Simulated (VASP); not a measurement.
Here is a VASP 6.6.1 calculation.

Contents of INCAR:

```
SYSTEM = MoS2
PREC = Accurate ; ENCUT = 500
EDIFF = 1E-6 ; ISMEAR = 1
SIGMA = 0.1 ; LREAL = .FALSE.
LASPH = .TRUE. ; NELM = 120
ALGO = Normal ; ISIF = 2
LWAVE = .FALSE. ; LCHARG = .FALSE.
GGA = PE ; NBANDS = 35
GGA_COMPAT = .FALSE.
```

Contents of KPOINTS:

```
Automatic mesh
0
G
  8 8 2
  0 0 0
```

POSCAR

```
MoS2
1.0
    3.1690000000      0.0000000000      0.0000000000
   -1.5845000000      2.7444345046      0.0000000000
    0.0000000000      0.0000000000     12.3240000000
Mo S
2 4
Direct
    0.3333333333      0.6666666667      0.2500000000
    0.6666666667      0.3333333333      0.7500000000
    0.3333333333      0.6666666667      0.6230000000
    0.3333333333      0.6666666667      0.8770000000
    0.6666666667      0.3333333333      0.1230000000
    0.6666666667      0.3333333333      0.3770000000
```

Potentials or basis: VASP PAW PBE potentials, release 64 (Mo_sv, S).

Launch:

```sh
$ cat potpaw_PBE.64/Mo_sv/POTCAR potpaw_PBE.64/S/POTCAR > POTCAR
$ mpirun -np 1 vasp_std > vasp.out
```

(1) What does it give for the pressure?

(2) Estimate the band gap on the k mesh.

## Answers

(1) 1.9 GPa.

(2) 0.99 eV (least direct gap 1.94 eV).

Caveat: this functional lacks dispersion, which binds layers or chains, so the pressure and a relaxed spacing across them are unreliable.

Cost: the PBE single point behind this (6 atoms in its input) took 63 s of wall time on one MPI rank of AMD EPYC 7R43 (Zen 3). The host was shared with other jobs, which can slow a run.
